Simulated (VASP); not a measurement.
Input of a VASP 6.6.1 run:

Contents of INCAR:

```
ALGO = Normal
EDIFF = 1E-6
ENCUT = 520
GGA = PE
ISIF = 2
ISMEAR = -1
LASPH = True
LCHARG = False
LREAL = False
LWAVE = False
NBANDS = 34
NELM = 60
PREC = Accurate
SIGMA = 0.1
```

KPOINTS

```
k-points
0
Gamma
  3 3 3
```

File POSCAR:

```
H4C7BrN
1.0
    5.7155560000     -0.8767680000     -0.4830970000
   -0.0702920000      6.0523090000     -0.9329680000
   -1.1477310000      0.0285620000      5.4013050000
Br N C H
1 1 7 4
Direct
    0.7085356909      0.2300864858      0.5463171947
    0.8507167837      0.8421032065      0.7344876970
    0.1113444630      0.5905693398      0.5038909063
    0.8634509521      0.5645167239      0.0408765296
    0.8684597726      0.1399184606      0.0824865023
    0.5646429483      0.6004449732      0.2667653947
    0.3078992746      0.9739303437      0.9501381723
    0.2105124244      0.4309256153      0.9104606628
    0.0821249218      0.9942285345      0.4841816396
    0.5297074720      0.2966715596      0.0378338498
    0.5185413238      0.6672106581      1.0399260829
    0.3264231693      0.4711917282      0.4474984949
    0.2912478056      0.8125761341      0.1983021644
```

Potentials or basis: VASP PAW PBE potentials, release 64 (Br, N, C, H).

Launch:

```console
$ cat potpaw_PBE.64/Br/POTCAR potpaw_PBE.64/N/POTCAR potpaw_PBE.64/C/POTCAR potpaw_PBE.64/H/POTCAR > POTCAR
$ mpirun -np 1 vasp_std > vasp.out
```

**Question.** What does it give for the band gap on the k mesh?

**Answer.** Zero (bands 22 and 23 overlap by 0.18 eV).

**Question.** Predict the largest force.

**Answer.** 3.436 eV/Å.

**Question.** Estimate the pressure.

**Answer.** -21.2 GPa.

Stress tensor (GPa, compression positive):
```
-18.68   1.96   1.80
  1.96 -20.36   2.61
  1.80   2.61 -24.45
```

Caveat: the k points lie up to 0.40 Å⁻¹ apart.

Run time: the PBE single point behind this (13 atoms in its input) took 2.4 min (wall time) on one MPI rank of Intel Xeon (Emerald Rapids). The host was shared, so the time is rough.
